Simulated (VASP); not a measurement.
Write the native input for VASP 6.6.1 that does the following.

```
Task                   : single point
Functional             : PBE
Potentials or basis    : VASP PAW PBE potentials, release 64 (Hf_pv, N)
Cutoff                 : 520 eV
k mesh                 : 15 × 15 × 15
Occupations            : gaussian, width 0.05 eV
Spin                   : non-collinear spin, zero start, spin-orbit coupling
Starting moments       : [[0.0, 0.0, 0.0], [0.0, 0.0, 0.0]] μB
Dipole correction      : no
Further INCAR settings : ALGO = Normal; EDIFF = 1e-06; NBANDS = 27
```

The structure of HfN lies in POSCAR:

```
HfN
1.0
    0.0000000000      2.2726372262      2.2726372262
    2.2726372262      0.0000000000      2.2726372262
    2.2726372262      2.2726372262      0.0000000000
Hf N
1 1
Direct
    0.5000000000      0.5000000000      0.5000000000
    0.0000000000      0.0000000000      0.0000000000
```

These files were run (other wordings do the same):

INCAR

```
PREC = Accurate ; ENCUT = 520
EDIFF = 1E-6 ; ISMEAR = 0
SIGMA = 0.05 ; LREAL = F
LASPH = T ; NELM = 150
ALGO = Normal ; ISIF = 2
LWAVE = F ; LCHARG = F
MAGMOM = 0 0 0 0 0 0 ; LORBIT = 11
LSORBIT = T ; GGA_COMPAT = F
LORBMOM = T ; LMAXMIX = 4
GGA = PE ; NBANDS = 27
```

KPOINTS

```
regular mesh
0
Gamma
  15 15 15
```

Potentials or basis: VASP PAW PBE potentials, release 64 (Hf_pv, N).

Run with:

```bash
$ cat potpaw_PBE.64/Hf_pv/POTCAR potpaw_PBE.64/N/POTCAR > POTCAR
$ mpirun -np 1 vasp_ncl > vasp.out
```

It gave:

The pressure is -1.7 GPa, the net moment is 0.00 μB per cell and the valence electrons inside the program's atomic spheres are Hf 8.62; N 3.73.

Wall time 100 s on 1 thread of Intel Xeon 8481C, on a shared host, peak memory 0.27 GiB.
